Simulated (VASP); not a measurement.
A run of VASP 6.6.1 is set up as follows.

Contents of INCAR:

```
SYSTEM = Al2Au
PREC = Accurate
ENCUT = 520
EDIFF = 1E-6
ISMEAR = -1
SIGMA = 0.1219
LREAL = .FALSE.
LASPH = .TRUE.
NELM = 150
ALGO = Normal
ISIF = 2
LWAVE = .FALSE.
LCHARG = .FALSE.
MAGMOM = 0 0 0 0 0 0 0 0 0
LORBIT = 11
LSORBIT = .TRUE.
GGA_COMPAT = .FALSE.
LORBMOM = .TRUE.
LMAXMIX = 4
GGA = PE
NBANDS = 30
```

The input KPOINTS:

```
regular mesh
0
G
  10 10 10
  0 0 0
```

The input POSCAR:

```
Al2Au
1.0
    0.0000000000      3.0337952900      3.0337952900
    3.0337952900      0.0000000000      3.0337952900
    3.0337952900      3.0337952900      0.0000000000
Au Al
1 2
Direct
    0.0000000000      0.0000000000      0.0000000000
    0.2500000000      0.2500000000      0.2500000000
    0.7500000000      0.7500000000      0.7500000000
```

Potentials or basis: VASP PAW PBE potentials, release 64 (Au, Al).

Launch:

```sh
$ cat potpaw_PBE.64/Au/POTCAR potpaw_PBE.64/Al/POTCAR > POTCAR
$ mpirun -np 1 vasp_ncl > vasp.out
```

Predict the net moment.

0.00 μB per cell.

Predict the pressure.

-1.1 GPa.

Moments on the atoms (μB; x, y, z):
```
Au  0.00 0.00 0.00
Al  0.00 0.00 0.00
Al  0.00 0.00 0.00
```

Time and hardware: the PBE single point with spin-orbit coupling behind this (3 atoms in its input) took 2.1 min of wall time on one MPI rank of Intel Xeon (Emerald Rapids). The host was shared with other jobs.
